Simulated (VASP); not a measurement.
Runs of VASP 6.6.1 on AlP. The structure is that of space group F-43m (No. 216), or close to it. The cells are those of the table. 

```tsv
cell	k mesh	gap on the mesh (eV)	pressure (GPa)
a = 3.726 Å, angles 60.0°, 2 atoms	4 × 4 × 4	1.32	(a)
a = 3.799 Å, angles 60.0°, 2 atoms	4 × 4 × 4	1.45	7.6
a = 3.650 Å, angles 60.0°, 2 atoms	4 × 4 × 4	(c)	24.6
a = 3.799 Å, angles 60.0°, 2 atoms	3 × 3 × 3	2.10	8.8
a = 3.650 Å, angles 60.0°, 2 atoms	3 × 3 × 3	1.96	26.3
a = 3.799 Å, angles 60.0°, 2 atoms	2 × 2 × 2	1.27	(b)
a = 3.650 Å, angles 60.0°, 2 atoms	2 × 2 × 2	(d)	33.3
```

Alike in all rows: task single point; level PBE; potentials or basis VASP PAW PBE potentials, release 64 (Al, P); no spin polarisation; cutoff (eV) 500; smearing gaussian 0.01 eV.

Question: Fill in the values left out.

Answer: (a) 14.9; (b) 14.0; (c) 1.16; (d) 0.97.

Caveats: all runs use coarse meshes.

A k mesh can miss the band edges.

Run times: 7 timed runs behind this (PBE single point; inputs of 2 atoms) needed 3 to 4.8 s of wall time each (median 3.2 s), on one MPI rank of AMD EPYC 7R43 (Zen 3). Launch command: `mpirun -np 1 vasp_std > vasp.out`. The hosts were shared, so the times are rough.
